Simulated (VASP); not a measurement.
# FrCl (Fm-3m) in VASP: further runs

The runs below take FrCl through single point, with PBE.

Program: VASP 6.6.1. These are calculated values, not measurements. Logs are shortened: lines on timing, memory, paths and dates and some standing lists are left out, and cuts for length are marked.

## Step 1: The cell of the first run

The structure is cubic, space group Fm-3m (No. 225). The conventional cell has a = 7.564 Å, b = 7.564 Å, c = 7.564 Å, α = 90.00°, β = 90.00°, γ = 90.00°. Within 5.0 Å of Fr (site symmetry m-3m) lie 6 Cl at 3.78 Å. Cl (site symmetry m-3m) has 6 Fr at 3.78 Å within 5.0 Å.

## Step 2: Single point, PBE

Input file INCAR:

```
SYSTEM = FrCl
  PREC = Accurate
  ENCUT = 520
  EDIFF = 1E-6
  ISMEAR = 0
  SIGMA = 0.05
  LREAL = .FALSE.
  LASPH = .TRUE.
  NELM = 100
  ALGO = Fast
  ISIF = 2
  LWAVE = .FALSE.
  LCHARG = .FALSE.
  GGA = PE
  NBANDS = 15
```

Input file KPOINTS:

```
regular mesh
0
G
  8 8 8
  0 0 0
```

Input file POSCAR:

```
FrCl
1.0
    0.0000000000      3.7821597961      3.7821597961
    3.7821597961      0.0000000000      3.7821597961
    3.7821597961      3.7821597961      0.0000000000
Fr Cl
1 1
Direct
    0.5000000000      0.5000000000      0.5000000000
    0.0000000000      0.0000000000      0.0000000000
```

Potentials or basis: VASP PAW PBE potentials, release 64 (Fr_sv, Cl).

Command:

```console
> cat potpaw_PBE.64/Fr_sv/POTCAR potpaw_PBE.64/Cl/POTCAR > POTCAR
> mpirun -np 1 vasp_std > vasp.out
```

OUTCAR:

```text
SYSTEM = FrCl
   PREC = Accurate
   ENCUT = 520
   EDIFF = 1E-6
   ISMEAR = 0
   LREAL = .FALSE.
   LASPH = .TRUE.
   NELM = 100
   ISIF = 2
   GGA = PE

 ion  position               nearest neighbor table
   1  0.500  0.500  0.500-
   2  0.000  0.000  0.000-

  LATTYP: Found a face centered cubic cell.
 ALAT       =     7.5643195922

  Lattice vectors:

 A1 = (   0.0000000000,   3.7821597961,   3.7821597961)
 A2 = (   3.7821597961,   0.0000000000,   3.7821597961)
 A3 = (   3.7821597961,   3.7821597961,   0.0000000000)

Analysis of symmetry for initial positions (statically):
=====================================================================
 Subroutine PRICEL returns:
 Original cell was already a primitive cell.

 Routine SETGRP: Setting up the symmetry group for a
 face centered cubic supercell.

 Subroutine GETGRP returns: Found 48 space group operations
 (whereof 48 operations were pure point group operations)
 out of a pool of 48 trial point group operations.

The static configuration has the point symmetry O_h .

Analysis of symmetry for dynamics (positions and initial velocities):
=====================================================================
 Subroutine PRICEL returns:
 Original cell was already a primitive cell.

 Routine SETGRP: Setting up the symmetry group for a
 face centered cubic supercell.

 Subroutine GETGRP returns: Found 48 space group operations
 (whereof 48 operations were pure point group operations)
 out of a pool of 48 trial point group operations.

The dynamic configuration has the point symmetry O_h .

 Subroutine INISYM returns: Found 48 space group operations
 (whereof 48 operations are pure point group operations),
 and found     1 'primitive' translations

----------------------------------------------------------------------------------------

                                     Primitive cell

  volume of cell :     108.2056

  direct lattice vectors                    reciprocal lattice vectors
     0.000000000  3.782159796  3.782159796    -0.132199597  0.132199597  0.132199597
     3.782159796  0.000000000  3.782159796     0.132199597 -0.132199597  0.132199597
     3.782159796  3.782159796  0.000000000     0.132199597  0.132199597 -0.132199597

  length of vectors
     5.348781679  5.348781679  5.348781679     0.228976418  0.228976418  0.228976418

  position of ions in fractional coordinates (direct lattice)
     0.500000000  0.500000000  0.500000000
     0.000000000  0.000000000  0.000000000

  ion indices of the primitive-cell ions
   primitive index   ion index
                 1           1
                 2           2

----------------------------------------------------------------------------------------

 KPOINTS: regular mesh

Automatic generation of k-mesh.
 Grid dimensions read from file:
 generate k-points for:    8    8    8

 Generating k-lattice:

  Cartesian coordinates                     Fractional coordinates (reciprocal lattice)
    -0.016524950  0.016524950  0.016524950     0.125000000  0.000000000  0.000000000
     0.016524950 -0.016524950  0.016524950     0.000000000  0.125000000  0.000000000
     0.016524950  0.016524950 -0.016524950     0.000000000  0.000000000  0.125000000

  Length of vectors
     0.028622052  0.028622052  0.028622052

  Shift w.r.t. Gamma in fractional coordinates (k-lattice)
     0.000000000  0.000000000  0.000000000

 Subroutine IBZKPT returns following result:
 ===========================================

 Found     29 irreducible k-points:

 Following reciprocal coordinates:
            Coordinates               Weight
  0.000000  0.000000  0.000000      1.000000
  0.125000  0.000000  0.000000      8.000000
  0.250000  0.000000  0.000000      8.000000
  0.375000  0.000000  0.000000      8.000000
  0.500000  0.000000  0.000000      4.000000
  0.125000  0.125000  0.000000      6.000000
[... 16 lines left out ...]
  0.500000  0.250000  0.125000     48.000000
 -0.375000  0.250000  0.125000     24.000000
 [... further k-points ...]
   k-points           NKPTS =     29   k-points in BZ     NKDIM =     29   number of bands    NBANDS=     15
   number of dos      NEDOS =    301   number of ions     NIONS =      2
   total plane-waves  NPLWV =  64000
   dimension x,y,z NGX =    40 NGY =   40 NGZ =   40
   dimension x,y,z NGXF=    80 NGYF=   80 NGZF=   80
   ions per type =               1   1
   NGX,Y,Z   is equivalent  to a cutoff of  12.43, 12.43, 12.43 a.u.
   NGXF,Y,Z  is equivalent  to a cutoff of  24.86, 24.86, 24.86 a.u.
 SYSTEM =  FrCl
   PREC   = accura    normal or accurate (medium, high low for compatibility)
   ISTART =      0    job   : 0-new  1-cont  2-samecut
   ICHARG =      2    charge: 1-file 2-atom 10-const
   ISPIN  =      1    spin polarized calculation?
   LNONCOLLINEAR =      F non collinear calculations
   LSORBIT =      F    spin-orbit coupling
   LASPH  =      T    aspherical Exc in radial PAW
   ENCUT  =  520.0 eV  38.22 Ry    6.18 a.u.   9.95  9.95  9.95*2*pi/ulx,y,z
   NELM   =    100;   NELMIN=  2; NELMDL= -5     # of ELM steps
   EDIFF  = 0.1E-05   stopping-criterion for ELM
   LREAL  =      F    real-space projection
   EDIFFG = 0.1E-04   stopping-criterion for IOM
   NSW    =      0    number of steps for IOM
   IBRION =     -1    ionic relax: 0-MD 1-quasi-New 2-CG
   NFREE  =      0    steps in history (QN), initial steepest desc. (CG)
   ISIF   =      2    stress and relaxation
   ISYM   =      2    0-nonsym 1-usesym 2-fastsym
   POTIM  = 0.5000    time-step for ionic-motion
   TEBEG  =    0.0;   TEEND  =   0.0 temperature during run
   PSTRESS=    0.0 pullay stress
   NELECT =      16.0000    total number of electrons
   NUPDOWN=      -1.0000    fix difference up-down
   EMIN   =  10.00;   EMAX   =-10.00  energy-range for DOS
   EFERMI =   0.00;   METHOD = LEGACY
   ISMEAR =     0;   SIGMA  =   0.05  broadening in eV -4-tet -1-fermi 0-gaus
   EFERMI_NEDOS =   21; number of points for ismear=-14 and -15
   IALGO  =     68    algorithm
   IMIX   =      4    mixing-type and parameters
     AMIX     =   0.40;   BMIX     =  1.00
     AMIX_MAG =   1.60;   BMIX_MAG =  1.00
  volume/ion in A,a.u.               =      54.10       365.10
  Fermi-wavevector in a.u.,A,eV,Ry     =   0.865695  1.635927 10.196587  0.749428
  Thomas-Fermi vector in A             =   1.983976
   LORBIT       =      0    0 simple, 1 ext, 2 COOP (PROOUT), +10 PAW based schemes
   GGA     = PE    functional components
   LHFCALC =     F    Hartree Fock is set to
   AEXX    =    0.0000 exact exchange contribution
   IVDW    =     0    specifies the selected vdW correction
   LEPSILON=     F    determine dielectric tensor
   LRPA    =     F    only Hartree local field effects (RPA)
 non-spin polarized calculation
 RMM-DIIS sequential band-by-band and
 Gauss-broadening in eV      SIGMA  =   0.05
  energy-cutoff  :      520.00
  volume of cell :      108.21
 maximum number of plane-waves:      2936
   NGX = 19   NGY = 19   NGZ = 19

 number of electron      15.9999998 magnetization

 Free energy of the ion-electron system (eV)
  ---------------------------------------------------
  ext. energy  EPLUGINS =         0.00000000
  ---------------------------------------------------
  free energy    TOTEN  =        -6.31050569 eV

  energy without entropy =       -6.31050569  energy(sigma->0) =       -6.31050569

 E-fermi :  -1.6580     XC(G=0):  -6.5584

 val. band max:       -1.9395735840   @ k =   0.5000   0.5000   0.0000
 cond. band min:       2.0658262407   @ k =   0.0000   0.0000   0.0000
 fundamental gap:      4.0053998247
 Fermi energy:        -1.6580140751

 k-point     1 :       0.0000    0.0000    0.0000
  band No.  band energies     occupation
      1     -23.3099      2.00000
      2     -13.7259      2.00000
      3      -7.0028      2.00000
      4      -7.0028      2.00000
      5      -7.0028      2.00000
      6      -1.9533      2.00000
      7      -1.9533      2.00000
      8      -1.9533      2.00000
      9       2.0658      0.00000
     10       4.9934      0.00000
     11       4.9934      0.00000
     12       4.9934      0.00000
     13       5.9219      0.00000
     14       5.9219      0.00000
     15       7.6661      0.00000

 k-point     2 :       0.1250    0.0000    0.0000
  band No.  band energies     occupation
      1     -23.3087      2.00000
      2     -13.7276      2.00000
      3      -7.0223      2.00000
      4      -7.0047      2.00000
      5      -7.0047      2.00000
      6      -2.0365      2.00000
      7      -1.9859      2.00000
      8      -1.9859      2.00000
      9       2.3584      0.00000
     10       4.8802      0.00000
     11       5.1352      0.00000
     12       5.1352      0.00000
     13       6.0862      0.00000
     14       6.0862      0.00000
     15       8.1360      0.00000

 k-point     3 :       0.2500    0.0000    0.0000
  band No.  band energies     occupation
      1     -23.3060      2.00000
      2     -13.7318      2.00000
      3      -7.0689      2.00000
      4      -7.0091      2.00000
      5      -7.0091      2.00000
      6      -2.2109      2.00000
      7      -2.0625      2.00000
      8      -2.0625      2.00000
      9       3.1121      0.00000
     10       4.7747      0.00000
     11       5.5323      0.00000
     12       5.5323      0.00000
     13       6.5440      0.00000
     14       6.5440      0.00000
     15       9.0652      0.00000
[... 343 lines left out ...]
 k-point    23 :       0.5000    0.2500    0.1250
  band No.  band energies     occupation
      1     -23.3019      2.00000
      2     -13.7305      2.00000
      3      -7.1425      2.00000
      4      -7.1071      2.00000
      5      -7.0319      2.00000
      6      -2.2710      2.00000
      7      -2.1253      2.00000
      8      -1.9978      2.00000
      9       4.2035      0.00000
     10       4.5487      0.00000
     11       5.9920      0.00000
     12       6.4455      0.00000
     13       7.1855      0.00000
     14       7.2732      0.00000
     15       7.8452      0.00000

 k-point    24 :      -0.3750    0.2500    0.1250
  band No.  band energies     occupation
      1     -23.3010      2.00000
      2     -13.7306      2.00000
      3      -7.1659      2.00000
      4      -7.1155      2.00000
      5      -7.0351      2.00000
      6      -2.2793      2.00000
      7      -2.0929      2.00000
      8      -2.0601      2.00000
      9       4.4614      0.00000
     10       4.9458      0.00000
     11       5.9446      0.00000
     12       6.3560      0.00000
     13       6.8579      0.00000
     14       7.8110      0.00000
     15       8.0121      0.00000

 [... further k-points ...]
[... 5 lines left out ...]
  --------------------------------------------------------------------------------------
  -------------------------------------------------------------------------------------
  Total       -0.7586159     -0.7586159     -0.7586159     -0.0000000      0.0000000      0.0000000
  in kB      -11.2326681    -11.2326681    -11.2326681     -0.0000000      0.0000000      0.0000000
  external PRESSURE =     -11.2326681 kB  Pullay stress =       0.0000000 kB

 VOLUME and BASIS-vectors are now :
 -----------------------------------------------------------------------------
  energy-cutoff  :      520.00
  volume of cell :      108.21
      direct lattice vectors                 reciprocal lattice vectors
     0.000000000  3.782159796  3.782159796    -0.132199597  0.132199597  0.132199597
     3.782159796  0.000000000  3.782159796     0.132199597 -0.132199597  0.132199597
     3.782159796  3.782159796  0.000000000     0.132199597  0.132199597 -0.132199597

 POSITION                                       TOTAL-FORCE (eV/Angst)
 -----------------------------------------------------------------------------------
      3.78216      3.78216      3.78216         0.000000      0.000000     -0.000000
      0.00000      0.00000      0.00000        -0.000000     -0.000000      0.000000
 -----------------------------------------------------------------------------------
    total drift:                                0.000000     -0.000000     -0.000000

  FREE ENERGIE OF THE ION-ELECTRON SYSTEM (eV)
  ---------------------------------------------------
  free  energy   TOTEN  =        -6.3105056851 eV

  energy  without entropy=       -6.3105056851  energy(sigma->0) =       -6.31050569
```

Wall time 34 s (1 thread of Intel Xeon 6975P-C (Granite Rapids), shared host); peak memory 0.28 GiB.

What came out:

```yaml
Free_energy: -6.3105 eV
Pressure: -1.1 GPa
Band_gap_on_the_k_mesh: 4.01 eV (least direct gap 4.02 eV)
```

Caveat: spin-orbit coupling is left out, which moves the levels of the heavy elements. A k mesh can miss the band edges.

## Step 3: Single point, PBE

Input file INCAR:

```
SYSTEM = FrCl
PREC = Accurate ; ENCUT = 520
EDIFF = 1E-6 ; ISMEAR = 0
SIGMA = 0.05 ; LREAL = Auto
LASPH = .TRUE. ; NELM = 100
ALGO = Normal ; ISIF = 2
LWAVE = .FALSE. ; LCHARG = .FALSE.
GGA = PE ; NBANDS = 78
```

Input file KPOINTS:

```
Automatic mesh
0
G
  3 3 3
  0 0 0
```

Input file POSCAR:

```
FrCl
1.0
    0.0000000000      7.2285773798      7.2285773798
    7.2285773798      0.0000000000      7.2285773798
    7.2285773798      7.2285773798      0.0000000000
Fr Cl
8 8
Direct
    0.2500000000      0.2500000000      0.2500000000
    0.2500000000      0.2500000000      0.7500000000
    0.2500000000      0.7500000000      0.2500000000
    0.2500000000      0.7500000000      0.7500000000
    0.7500000000      0.2500000000      0.2500000000
    0.7500000000      0.2500000000      0.7500000000
    0.7500000000      0.7500000000      0.2500000000
    0.7500000000      0.7500000000      0.7500000000
    0.0000000000      0.0000000000      0.0000000000
    0.0000000000      0.0000000000      0.5000000000
    0.0000000000      0.5000000000      0.0000000000
    0.0000000000      0.5000000000      0.5000000000
    0.5000000000      0.0000000000      0.0000000000
    0.5000000000      0.0000000000      0.5000000000
    0.5000000000      0.5000000000      0.0000000000
    0.5000000000      0.5000000000      0.5000000000
```

Potentials or basis: VASP PAW PBE potentials, release 64 (Fr_sv, Cl).

Command:

```console
> cat potpaw_PBE.64/Fr_sv/POTCAR potpaw_PBE.64/Cl/POTCAR > POTCAR
> mpirun -np 1 vasp_std > vasp.out
```

Run time: 5.6 min. Hardware: 1 thread of Intel Xeon 6975P-C (Granite Rapids), shared host; peak memory 1 GiB.

Results (log left out):

| Quantity | Value |
| --- | --- |
| Free energy | -50.9284 eV |
| Pressure | 0.0 GPa |
| Band gap on the k mesh | 4.22 eV |

Levels at points of the mesh, in eV from the valence-band top:
```tsv
k point	band 60	band 61	band 62	band 63	band 64	band 65	band 66	band 67	band 68	band 69
(0.00, 0.00, 0.00)	-0.06	-0.06	0.00	0.00	0.00	4.22	5.45	5.45	5.45	6.54
```

Caveat: spin-orbit coupling is left out, which moves the levels of the heavy elements.

## Step 4: Single point, PBE (53.70 Å³/atom)

This run uses another cell than the first one, of 53.70 Å³/atom.

Input file INCAR:

```
PREC = Accurate
ENCUT = 520
EDIFF = 1E-6
ISMEAR = 0
SIGMA = 0.05
LREAL = False
LASPH = True
NELM = 60
ALGO = Normal
ISIF = 2
LWAVE = False
LCHARG = False
GGA = PE
NBANDS = 15
```

Input file KPOINTS:

```
regular mesh
0
Gamma
  8 8 8
```

Input file POSCAR:

```
FrCl
1.0
    0.0000000000      3.7727706588      3.7727706588
    3.7727706588      0.0000000000      3.7727706588
    3.7727706588      3.7727706588      0.0000000000
Fr Cl
1 1
Direct
    0.5000000000      0.5000000000      0.5000000000
    0.0000000000      0.0000000000      0.0000000000
```

Potentials or basis: VASP PAW PBE potentials, release 64 (Fr_sv, Cl).

Command:

```console
> cat potpaw_PBE.64/Fr_sv/POTCAR potpaw_PBE.64/Cl/POTCAR > POTCAR
> mpirun -np 1 vasp_std > vasp.out
```

OUTCAR:

```text
PREC = Accurate
   ENCUT = 520
   EDIFF = 1E-6
   ISMEAR = 0
   LREAL = False
   LASPH = True
   NELM = 60
   ISIF = 2
   GGA = PE

 ion  position               nearest neighbor table
   1  0.500  0.500  0.500-
   2  0.000  0.000  0.000-

  LATTYP: Found a face centered cubic cell.
 ALAT       =     7.5455413176

  Lattice vectors:

 A1 = (   0.0000000000,   3.7727706588,   3.7727706588)
 A2 = (   3.7727706588,   0.0000000000,   3.7727706588)
 A3 = (   3.7727706588,   3.7727706588,   0.0000000000)

[... 604 lines left out ...]
      8      -2.0378      2.00000
      9       4.5038      0.00000
     10       4.9866      0.00000
     11       5.9973      0.00000
     12       6.4087      0.00000
     13       6.9146      0.00000
     14       7.8708      0.00000
     15       8.0650      0.00000

 [... further k-points ...]
[... 5 lines left out ...]
  --------------------------------------------------------------------------------------
  -------------------------------------------------------------------------------------
  Total       -0.7370698     -0.7370698     -0.7370698      0.0000000      0.0000000     -0.0000000
  in kB      -10.9953231    -10.9953231    -10.9953231      0.0000000      0.0000000     -0.0000000
  external PRESSURE =     -10.9953231 kB  Pullay stress =       0.0000000 kB

 VOLUME and BASIS-vectors are now :
 -----------------------------------------------------------------------------
  energy-cutoff  :      520.00
  volume of cell :      107.40
      direct lattice vectors                 reciprocal lattice vectors
     0.000000000  3.772770659  3.772770659    -0.132528596  0.132528596  0.132528596
     3.772770659  0.000000000  3.772770659     0.132528596 -0.132528596  0.132528596
     3.772770659  3.772770659  0.000000000     0.132528596  0.132528596 -0.132528596

 POSITION                                       TOTAL-FORCE (eV/Angst)
 -----------------------------------------------------------------------------------
      3.77277      3.77277      3.77277        -0.000000      0.000000      0.000000
      0.00000      0.00000      0.00000         0.000000     -0.000000     -0.000000
 -----------------------------------------------------------------------------------
    total drift:                                0.000000     -0.000000     -0.000000

  FREE ENERGIE OF THE ION-ELECTRON SYSTEM (eV)
  ---------------------------------------------------
  free  energy   TOTEN  =        -6.3160134651 eV

  energy  without entropy=       -6.3160134651  energy(sigma->0) =       -6.31601347
```

Wall time 23 s (1 thread of Intel Xeon 6975P-C (Granite Rapids), shared host); peak memory 0.27 GiB.

Results:

| Property | Result |
| --- | --- |
| Free energy | -6.3160 eV |
| Pressure | -1.1 GPa |
| Band gap on the k mesh | 4.02 eV (least direct gap 4.03 eV) |

Levels at points of the mesh, in eV from the valence-band top:
| k point | band 4 | band 5 | band 6 | band 7 | band 8 | band 9 | band 10 | band 11 | band 12 | band 13 |
| --- | --- | --- | --- | --- | --- | --- | --- | --- | --- | --- |
| (0.00, 0.00, 0.00) | -5.05 | -5.05 | -0.02 | -0.02 | -0.02 | 4.02 | 6.94 | 6.94 | 6.94 | 7.87 |
| (0.50, 0.00, 0.00) | -5.06 | -5.06 | -0.48 | -0.23 | -0.23 | 6.24 | 7.25 | 8.31 | 8.31 | 9.77 |
| (0.50, 0.50, 0.00) | -5.17 | -5.17 | 0.00 | 0.00 | 0.00 | 5.55 | 6.45 | 8.26 | 8.72 | 8.83 |

Caveat: spin-orbit coupling is left out, which moves the levels of the heavy elements. A k mesh can miss the band edges.

## Step 5: The runs side by side

| cell | k mesh | gap on the mesh (eV) | pressure (GPa) |
| --- | --- | --- | --- |
| a = 5.349 Å, angles 60.0°, 2 atoms, atomic positions A | 8 × 8 × 8 | 4.01 | -1.1 |
| a = 10.223 Å, angles 60.0°, 16 atoms, atomic positions B | 3 × 3 × 3 | 4.22 | 0.0 |
| a = 5.336 Å, angles 60.0°, 2 atoms, atomic positions A | 8 × 8 × 8 | 4.02 | -1.1 |

Alike in all rows: task single point; level PBE; potentials or basis VASP PAW PBE potentials, release 64 (Fr_sv, Cl); no spin polarisation; cutoff (eV) 520; smearing gaussian 0.05 eV.

Caveats: spin-orbit coupling is left out, which moves the levels of the heavy elements.

Absolute energies hang on the potentials; compare differences alone.
